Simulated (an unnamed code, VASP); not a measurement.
# One calculation of La3N, two programs

```
La N
1.0
     5.11398    0.00000    0.00000
    -2.55699    4.42884    0.00000
     0.00000    0.00000    4.90379
La N
3 1
Direct
  0.33333 0.66667 0.50000
  0.66667 0.33333 0.50000
  0.00000 0.00000 0.00000
  0.00000 0.00000 0.50000
```

Alike in both runs: functional PBE; k mesh 6 × 6 × 4; occupations gaussian, width 0.1 eV; no spin polarisation.

The unnamed code relaxed the structure, and its values are those at the end. VASP's run is a single point on that final structure, the one shown.

```csv
,VASP,unnamed code
version,VASP 6.6.1,unnamed code
potentials or method,"VASP PAW PBE potentials, release 64 (La, N)","scalar-relativistic, plane waves, PAW"
plane-wave cutoff (eV),520,420
valence electrons in the cell,38,38
```

The unnamed code gave:

```
gap on the k mesh at the Fermi level (eV) : none
pressure (GPa)                            : -0.2
```

Q: Which values does VASP return?

A: gap on the k mesh at the Fermi level (eV): none; pressure (GPa): -0.3.

A gap of «none» marks a metal or a gap that the smearing closes.

Neither program's run includes spin-orbit coupling.

How long it took:

- unnamed code: 13 s of wall time on 1 thread of an Arm Neoverse V2, started by `dft run input.yaml --threads 1 --pin off --max-ram 2560MiB --backend cpu --events-out ev --progress --plain --runs-dir out`.

Each run was timed once on a shared host, so it is rough. The unnamed code's time covers its whole relaxation, of 4 steps. The unnamed code was a development build. These times show the scale of the cost.
